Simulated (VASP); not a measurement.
Input of a VASP 6.6.1 run:

INCAR

```
SYSTEM = BAs
ALGO = Normal
DIPOL = 0.5 0.5 0.646
EDIFF = 1E-6
ENCUT = 420
GGA_COMPAT = .FALSE.
IDIPOL = 3
ISIF = 2
ISMEAR = 0
LASPH = .TRUE.
LCHARG = .TRUE.
LDIPOL = .TRUE.
LELF = .TRUE.
LREAL = .FALSE.
LVACPOTAV = .TRUE.
LVHAR = .TRUE.
LWAVE = .FALSE.
NBANDS = 11
NELM = 120
NELMDL = -8
PREC = Accurate
SIGMA = 0.04
```

The input KPOINTS:

```
k-points
0
G
  12 12 1
  0 0 0
```

File POSCAR:

```
BAs
1.0
    3.3278700187      0.0000000000      0.0000000000
   -1.6639350094      2.8820199767      0.0000000000
    0.0000000000      0.0000000000     20.8600000000
B As
1 1
Direct
    0.3333333333      0.6666666667      0.6462821111
    0.0000000000      0.0000000000      0.6450680458
```

Potentials or basis: VASP PAW LDA potentials, release 64 (B, As).

Run with:

```console
$ cat potpaw_LDA.64/B/POTCAR potpaw_LDA.64/As/POTCAR > POTCAR
$ mpirun -np 1 vasp_std > vasp.out
```

Q: What does it give for the largest force?

A: 0.039 eV/Å.

Q: What does it give for the band gap on the k mesh?

A: 0.70 eV.

Forces on the atoms (eV/Å):
```
B    0.000  0.000 -0.039
As   0.000  0.000  0.039
```

The LDA single point behind this (2 atoms in its input) took 40 s (wall time) on one MPI rank of Intel Xeon Platinum 8259CL (Skylake/Cascade Lake). The host was shared, so the time is rough.
